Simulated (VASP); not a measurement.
Ge2BiP3:

```
Ge Bi P
1.0
     4.64423    0.00000    0.00000
    -2.32211    4.02202    0.00000
     0.00000    0.00000    5.68799
Ge Bi P
2 1 3
Direct
  0.66667 0.33333 0.33333
  0.33333 0.66667 0.66667
  0.00000 0.00000 0.00000
  0.66667 0.33333 0.83333
  0.33333 0.66667 0.16667
  0.00000 0.00000 0.50000
```

- Program: VASP 6.6.1
- Task: relaxation of cell and atoms
- Functional: PBE
- Potentials or basis: VASP PAW PBE potentials, release 64 (Ge_d, Bi_d, P)
- Cutoff: 600 eV
- k mesh: 6 × 6 × 4
- Occupations: gaussian, width 0.1 eV
- Spin: no spin polarisation

At the start: pressure 7.2 GPa; volume 17.71 Å³/atom.

Q: Where does the relaxation end?

A: Over 20 steps the energy falls by 139.9 meV/atom and the volume is 19.57 Å³/atom (+10.5 %); space group P-3m1 (No. 164, to 0.1 Å) before and after.

The path:
```tsv
step	energy change (eV)	largest force (eV/Å)	pressure (GPa)	volume (Å³)
1	0.0000	0.7084	7.21	106.25
2	-0.2516	0.6152	-1.84	118.98
3	-0.2580	0.6315	-0.75	117.05
4	-0.3325	0.7346	-0.90	116.98
5	-0.5545	0.5300	-0.62	116.76
6	-0.4792	1.1582	2.89	116.32
7	-0.6389	0.1758	0.04	116.62
8	-0.6503	0.0776	0.59	116.54
9	-0.7055	0.2582	0.23	117.70
10	-0.7486	0.5517	-0.13	119.47
11	-0.8263	0.1239	-0.88	119.80
12	-0.8263	0.1229	-0.89	119.80
13	-0.8326	0.1548	0.53	117.24
14	-0.8331	0.1502	0.29	117.80
15	-0.8330	0.1475	0.12	117.95
16	-0.8331	0.1463	0.20	117.88
17	-0.8365	0.0924	0.02	117.79
18	-0.8382	0.0489	-0.10	117.68
19	-0.8383	0.0610	-0.06	117.66
20	-0.8394	0.0387	-0.01	117.42
```

Final structure:
```xyz
6
Lattice="4.5799 0.0000 0.0000 -2.2900 3.9663 0.0000 0.0000 0.0000 6.4640" Properties=species:S:1:pos:R:3 pbc="T T T"
Ge    2.2900    1.3221    2.4113
Ge    0.0000    2.6442    4.0527
Bi    0.0000    0.0000    0.0000
P     2.2900    1.3221    5.0219
P     0.0000    2.6442    1.4422
P    -2.2900    3.9663    3.2320
```

The PBE cell relaxation behind this (6 atoms in its input) needed 20 min of wall time on one MPI rank of Intel Xeon Platinum 8488C (Sapphire Rapids). Command: `mpirun -np 1 vasp_std > vasp.out`. The host was shared with other jobs.
